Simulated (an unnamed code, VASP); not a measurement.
This is a calculation of Be2C for VASP 6.6.1.

INCAR

```
SYSTEM = Be2C
  PREC = Accurate
  ENCUT = 600
  EDIFF = 1E-6
  ISMEAR = -1
  SIGMA = 0.05
  LREAL = .FALSE.
  LASPH = .TRUE.
  NELM = 120
  ALGO = Normal
  ISIF = 2
  LWAVE = .FALSE.
  LCHARG = .FALSE.
  NBANDS = 11
  GGA_COMPAT = .FALSE.
```

File KPOINTS:

```
Automatic mesh
0
G
  11 11 11
  0 0 0
```

File POSCAR:

```
Be2C
1.0
    0.0000000000      2.1357396564      2.1357396564
    2.1357396564      0.0000000000      2.1357396564
    2.1357396564      2.1357396564      0.0000000000
C Be
1 2
Direct
    0.0000000000      0.0000000000      0.0000000000
    0.7500000000      0.7500000000      0.7500000000
    0.2500000000      0.2500000000      0.2500000000
```

Potentials or basis: VASP PAW LDA potentials, release 64 (C, Be).

Run with:

```console
$ cat potpaw_LDA.64/C/POTCAR potpaw_LDA.64/Be/POTCAR > POTCAR
$ mpirun -np 1 vasp_std > vasp.out
```

Task: Set up the same calculation for the unnamed code. Potentials there: unnamed-code PAW.

Result: As run (the cutoff follows the program's own potentials):

Contents of input.yaml:

```yaml
crystal:
  lattice:
    - [0.0, 2.1357396564, 2.1357396564]
    - [2.1357396564, 0.0, 2.1357396564]
    - [2.1357396564, 2.1357396564, 0.0]
  atoms:
    - { symbol: C, position: [0.0, 0.0, 0.0] }
    - { symbol: Be, position: [0.75, 0.75, 0.75] }
    - { symbol: Be, position: [0.25, 0.25, 0.25] }
hamiltonian:
  xc: lda
  pseudopotentials: { kind: paw }
kpoints:
  mp_grid: { grid: [11, 11, 11] }
scf:
  occupations: { method: fermi_dirac, width: 0.05 }
output:
  forces: true
  stress: true
  eigenvalues: true
```

Potentials or basis: unnamed-code PAW.

The run is started by

```console
$ dft run input.yaml --threads 2 --pin off --max-ram 5632MiB --backend cpu --events-out ev --progress --plain --runs-dir out
```

Both were run:

|  | VASP | unnamed code | unnamed code less VASP |
| --- | --- | --- | --- |
| gap on the k mesh at the Fermi level (eV) | 1.29 | 1.30 | +0.006 |
| least direct gap on the mesh (eV) | 4.10 | 4.10 | +0.004 |
| pressure (GPa) | 0.0 | -0.5 | -0.48 |

LDA's correlation is that of Perdew and Zunger in VASP and of Perdew and Wang (1992) in the unnamed code.

Noted on the unnamed code's run: odd divisions of the mesh miss points on the zone boundary, where band edges often lie, so the gap on the mesh can be too wide.

How long it took:

- unnamed code: 0.48 s of wall time on 2 threads of an AMD EPYC 7B13 (Zen 3), started by `dft run input.yaml --threads 2 --pin off --max-ram 5632MiB --backend cpu --events-out ev --progress --plain --runs-dir out`.

Each run was timed once on a shared host, so it is rough. A time includes anything else that the run computed. The unnamed code was a development build.
